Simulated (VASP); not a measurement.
Here is a VASP 6.6.1 calculation.

Contents of INCAR:

```
  PREC = Accurate
  ENCUT = 500
  EDIFF = 1E-6
  ISMEAR = 0
  SIGMA = 0.2
  LREAL = False
  LASPH = True
  NELM = 120
  ALGO = Normal
  ISIF = 2
  LWAVE = False
  LCHARG = False
  GGA = PE
  NBANDS = 42
  GGA_COMPAT = False
```

Contents of KPOINTS:

```
regular mesh
0
Gamma
  3 3 4
```

Contents of POSCAR:

```
Ir4Pt3
1.0
    6.4457481259      0.0000000000      0.0000000000
   -3.2228740629      5.5821816234      0.0000000000
    0.0000000000      0.0000000000      4.8884129608
Ir Pt
4 3
Direct
    0.4563946331      0.5436053669      0.0000000000
    0.4563946331      0.9127892662      0.0000000000
    0.0872107338      0.5436053669      0.0000000000
    0.6666666667      0.3333333333      0.5000000000
    0.0000000000      0.0000000000      0.0000000000
    0.0000000000      0.0000000000      0.5000000000
    0.6666666667      0.3333333333      0.0000000000
```

Potentials or basis: VASP PAW PBE potentials, release 64 (Ir, Pt).

Run with:

```bash
$ cat potpaw_PBE.64/Ir/POTCAR potpaw_PBE.64/Pt/POTCAR > POTCAR
$ mpirun -np 1 vasp_std > vasp.out
```

(1) What does it give for the pressure?

(2) Estimate the largest force.

Answers

(1) -0.3 GPa.

(2) 0.073 eV/Å.

Caveat: the k points lie up to 0.38 Å⁻¹ apart, too coarse for converged energies and pressures of a metal.

Timing: the PBE single point behind this (7 atoms in its input) took 2.2 min of wall time on one MPI rank of Intel Xeon 8481C. The host was shared with other jobs.
